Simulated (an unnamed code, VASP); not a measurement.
# Two plane-wave programs on BAs

```xyz
2
Lattice="3.3657 0.0000 0.0000 -1.6829 2.9148 0.0000 0.0000 0.0000 24.6000" Properties=species:S:1:pos:R:3 pbc="T T T"
B     0.0000    1.9432    8.1999
As    1.6829    0.9716    8.2001
```

Alike in both runs: task single point; functional r2SCAN; dispersion rVV10; k mesh 6 × 6 × 1; no spin polarisation.

|  | VASP | unnamed code |
| --- | --- | --- |
| version | VASP 6.6.1 | unnamed code |
| potentials or method | VASP PAW PBE potentials, release 64 (B, As) | plane waves |
| plane-wave cutoff (eV) | 460 | 500 |
| occupations | gaussian, width 0.01 eV | fixed |
| valence electrons in the cell | 8 | 18 |

|  | VASP | unnamed code | unnamed code less VASP |
| --- | --- | --- | --- |
| gap on the k mesh at the Fermi level (eV) | 0.97 | 0.97 | -0.002 |

VASP's potentials were made for PBE, not for r2SCAN. VASP's potentials hold 8 valence electrons a cell and the unnamed code's 18, so a difference there can come from the potentials and not from the codes. The unnamed code's warnings: structure snapped to symmetry.

Cost of the runs:

|  | VASP | unnamed code |
| --- | --- | --- |
| wall time | not given | 5.8 s |
| run on | 1 core | 4 threads |
| processor | Intel Xeon Platinum 8375C (Ice Lake) | Arm Neoverse V1 |
| launch command | `mpirun -np 1 vasp_std > vasp.out` | `dft run input.yaml --threads 4 --pin off --max-ram 4608MiB --backend cpu --events-out ev --progress --plain --runs-dir out` |

Each run was timed once on a host shared with other jobs, which can slow it. A time includes anything else that the run computed. The unnamed code was a development build. These times show the scale of the cost.
